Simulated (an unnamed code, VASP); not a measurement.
Two plane-wave programs on NbN

```
CELL_PARAMETERS angstrom
0.00000 2.19500 2.19500
2.19500 0.00000 2.19500
2.19500 2.19500 0.00000
ATOMIC_POSITIONS crystal
Nb 0.00000 0.00000 0.00000
N 0.50000 0.50000 0.50000
```

Alike in both runs: task single point; functional PBE; k mesh 8 × 8 × 8; occupations gaussian, width 0.1 eV; no spin polarisation.

|  | VASP | unnamed code |
| --- | --- | --- |
| version | VASP 6.6.1 | unnamed code |
| potentials or method | VASP PAW PBE potentials, release 64 (Nb_sv, N) | scalar-relativistic, plane waves, PAW |
| plane-wave cutoff (eV) | 600 | 420 |
| valence electrons in the cell | 18 | 18 |

|  | VASP | unnamed code | unnamed code less VASP |
| --- | --- | --- | --- |
| gap on the k mesh at the Fermi level (eV) | none | none | - |
| pressure (GPa) | 6.4 | 7.1 | +0.68 |

A gap of «none» marks a metal or a gap that the smearing closes.

Cost of the runs:

|  | VASP | unnamed code |
| --- | --- | --- |
| wall time | not given | 0.69 s |
| run on | 1 core | 4 threads |
| processor | Intel Xeon 8259CL | AMD EPYC 7R43 (Zen 3) |
| launch command | `mpirun -np 1 vasp_std > vasp.out` | `dft run input.yaml --threads 4 --pin off --max-ram 11264MiB --backend cpu --events-out ev --progress --plain --runs-dir out` |

Each time is that of a single run on a host shared with other jobs, which can slow it. A time includes anything else that the run computed. The unnamed code was a development build.
